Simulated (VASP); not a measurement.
A run of VASP 6.6.1 is set up as follows.

The input POSCAR:

```
CdS
1.0
    0.0000000000      2.9392148400      2.9392148400
    2.9392148400      0.0000000000      2.9392148400
    2.9392148400      2.9392148400      0.0000000000
Cd S
1 1
Direct
    0.0000000000      0.0000000000      0.0000000000
    0.2500000000      0.2500000000      0.2500000000
```

The input INCAR.step1:

```
SYSTEM = CdS
PREC = Accurate ; ENCUT = 500
EDIFF = 1E-8 ; ISMEAR = 0
SIGMA = 0.01 ; LREAL = .FALSE.
LASPH = .TRUE. ; NELM = 100
ALGO = Normal ; LWAVE = .TRUE.
LCHARG = .FALSE. ; METAGGA = R2SCAN
LMIXTAU = .TRUE.
```

INCAR.step2

```
SYSTEM = CdS
PREC = Accurate ; ENCUT = 500
EDIFF = 1E-8 ; ISMEAR = 0
SIGMA = 0.01 ; LREAL = .FALSE.
LASPH = .TRUE. ; NELM = 1
ALGO = Exact ; LWAVE = .TRUE.
LCHARG = .FALSE. ; METAGGA = R2SCAN
LMIXTAU = .TRUE. ; NBANDS = 142
LOPTICS = .TRUE. ; ISTART = 1
```

INCAR.step3

```
SYSTEM = CdS
PREC = Accurate ; ENCUT = 500
EDIFF = 1E-8 ; ISMEAR = 0
SIGMA = 0.01 ; LREAL = .FALSE.
LASPH = .TRUE. ; ALGO = EVGW0
LWAVE = .FALSE. ; LCHARG = .FALSE.
METAGGA = R2SCAN ; LMIXTAU = .TRUE.
NELMGW = 1 ; NBANDS = 142
ENCUTGW = 60 ; NOMEGA = 48
PRECFOCK = Fast ; ISTART = 1
NBANDSGW = 17
```

Contents of KPOINTS:

```
regular mesh
0
G
  4 4 4
  0 0 0
```

Potentials or basis: VASP PAW PBE potentials, release 64 (Cd_GW, S_GW).

Launch:

```console
$ cat potpaw_PBE.64/Cd_GW/POTCAR potpaw_PBE.64/S_GW/POTCAR > POTCAR
$ cp INCAR.step1 INCAR
$ mpirun -np 1 vasp_std > vasp.out
$ cp INCAR.step2 INCAR
$ mpirun -np 1 vasp_std > vasp.out
$ cp INCAR.step3 INCAR
$ mpirun -np 1 vasp_std > vasp.out
```

Question: Predict the quasiparticle gap.

Answer: 2.02 eV.

Question: Predict the least direct quasiparticle gap.

Answer: 2.02 eV.

Question: Estimate the band gap on the k mesh, mean-field level.

Answer: 1.53 eV, direct.

Caveat: the k points lie up to 0.46 Å⁻¹ apart; bands, screening cutoff and mesh are small and nothing is extrapolated, so the quasiparticle values aren't converged.

Cost: the VASP run behind this (2 atoms in its input) took 3.1 min on one MPI rank of Intel Xeon 6975P-C (Granite Rapids). The host was shared with other jobs.
